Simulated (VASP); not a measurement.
Write the native input for VASP 6.6.1 that does the following.

```
Task                   : single point
Functional             : PBEsol
Dispersion             : D4
Potentials or basis    : VASP PAW PBE potentials, release 64 (S, Mo_sv)
Cutoff                 : 400 eV
k mesh                 : 12 × 12 × 1
Occupations            : gaussian, width 0.03 eV
Spin                   : no spin polarisation
Dipole correction      : yes
Further INCAR settings : ALGO = Normal; EDIFF = 1e-06; NBANDS = 20; NELMDL = -8
```

The structure of MoS2 lies in POSCAR:

```
MoS2
1.0
    3.1251699975      0.0000000000      0.0000000000
   -1.5625849988      2.7064766090      0.0000000000
    0.0000000000      0.0000000000     30.0399999981
S Mo
2 1
Direct
    0.6666666667      0.3333333333      0.2329752634
    0.6666666667      0.3333333333      0.3369315276
    0.3333333333      0.6666666667      0.2849533955
```

One way to write it, as run:

INCAR

```
SYSTEM = MoS2
PREC     = Accurate       ! precision mode
ENCUT    = 400            ! plane-wave cutoff, eV
EDIFF    = 1E-6           ! SCF threshold, eV
ISMEAR   = 0              ! smearing method
SIGMA    = 0.03           ! smearing width, eV
LREAL    = .False.        ! projectors in reciprocal space
LASPH    = .True.         ! aspherical terms in the spheres
NELM     = 120            ! most SCF steps
ALGO     = Normal         ! electronic algorithm
ISIF     = 2              ! what is computed and relaxed
LWAVE    = .False.        ! write WAVECAR
LCHARG   = .False.        ! write CHGCAR
LDIPOL   = .True.       
IDIPOL   = 3            
DIPOL    = 0.5 0.5 0.285
GGA      = PS             ! functional
IVDW     = 13             ! dispersion correction
NBANDS   = 20             ! bands
GGA_COMPAT= .False.      
NELMDL   = -8
```

KPOINTS

```
regular mesh
0
Gamma
  12 12 1
  0 0 0
```

Potentials or basis: VASP PAW PBE potentials, release 64 (S, Mo_sv).

Command:

```console
$ cat potpaw_PBE.64/S/POTCAR potpaw_PBE.64/Mo_sv/POTCAR > POTCAR
$ mpirun -np 1 vasp_std > vasp.out
```

It gave:

| Quantity | Value |
| --- | --- |
| Band gap on the k mesh | 1.87 eV |
| Dispersion energy per atom | -0.171 eV |

Wall time 110 s on 1 thread of Intel(R) Xeon(R) Processor (Emerald Rapids), on a shared host, peak memory 0.29 GiB.
